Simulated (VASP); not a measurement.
Write the native input for VASP 6.6.1 that does the following.

| Item | Value |
| --- | --- |
| Task | electric field gradients |
| Functional | PBE |
| Potentials or basis | VASP PAW PBE potentials, release 64 (As_d) |
| Cutoff | 400 eV |
| k mesh | 13 × 13 × 13 |
| Occupations | fermi-dirac, width 0.05 eV |
| Spin | no spin polarisation |
| Dipole correction | no |
| Further INCAR settings | ALGO = Normal; EDIFF = 1e-08; NBANDS = 22 |

The structure of As lies in POSCAR:

```
As
1.0
    1.8797494575      1.0852738553      3.4857700000
   -1.8797494575      1.0852738553      3.4857700000
    0.0000000000     -2.1705477106      3.4857700000
As
2
Direct
    0.2275400000      0.2275400000      0.2275400000
    0.7724600000      0.7724600000      0.7724600000
```

The input as run:

INCAR

```
PREC = Accurate
ENCUT = 400
EDIFF = 1E-8
ISMEAR = -1
SIGMA = 0.05
LREAL = F
LASPH = T
NELM = 120
ALGO = Normal
ISIF = 2
LWAVE = F
LCHARG = F
GGA = PE
LEFG = T
NBANDS = 22
GGA_COMPAT = F
```

KPOINTS

```
regular mesh
0
Gamma
  13 13 13
```

Potentials or basis: VASP PAW PBE potentials, release 64 (As_d).

The run is started by

```console
$ cat potpaw_PBE.64/As_d/POTCAR > POTCAR
$ mpirun -np 1 vasp_std > vasp.out
```

It gave:

```
Pressure                                : 3.5 GPa
Largest force                           : 0.239 eV/Å
Band gap on the k mesh                  : zero (bands 15 and 16 overlap by 0.37 eV)
Largest electric field gradient by atom : As -49.2 V/Å²
```

Caveat: the cell stands under pressure; without QUAD_EFG the Cq values of the log hold for a quadrupole moment of 1 mb, not for the nuclei.

Wall time 100 s on 1 thread of AMD EPYC 9R45 (Zen 5), with other jobs on the host, peak memory 0.2 GiB.
